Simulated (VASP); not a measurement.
A run of VASP 6.6.1:

File INCAR:

```
ALGO = Normal ; DIPOL = 0.5 0.5 0.285
EDIFF = 1E-6 ; ENCUT = 400
GGA = PS ; GGA_COMPAT = F
IDIPOL = 3 ; ISIF = 2
ISMEAR = 0 ; LASPH = T
LCHARG = T ; LDIPOL = T
LELF = T ; LREAL = F
LVACPOTAV = T ; LVHAR = T
LWAVE = F ; NBANDS = 20
NELM = 120 ; NELMDL = -8
PREC = Accurate ; SIGMA = 0.03
```

File KPOINTS:

```
k-points
0
Gamma
  12 12 1
```

The input POSCAR:

```
WS2
1.0
    3.1458461868      0.0000000000      0.0000000000
   -1.5729230934      2.7243827142      0.0000000000
    0.0000000000      0.0000000000     30.0800000023
S W
2 1
Direct
    0.6666666667      0.3333333333      0.2328140679
    0.6666666667      0.3333333333      0.3369997619
    0.3333333333      0.6666666667      0.2849069149
```

Potentials or basis: VASP PAW PBE potentials, release 64 (S, W_sv).

The run is started by

```sh
$ cat potpaw_PBE.64/S/POTCAR potpaw_PBE.64/W_sv/POTCAR > POTCAR
$ mpirun -np 1 vasp_std > vasp.out
```

Hardware: 1 thread of Intel(R) Xeon(R) Processor (Emerald Rapids), with other jobs on the host.

**Question.** How long does it take, and how much memory?

**Answer.** Wall time 110 s on 1 thread of Intel(R) Xeon(R) Processor (Emerald Rapids), on a shared host, peak memory 0.33 GiB. Counts: scf iterations 27, k points 19.
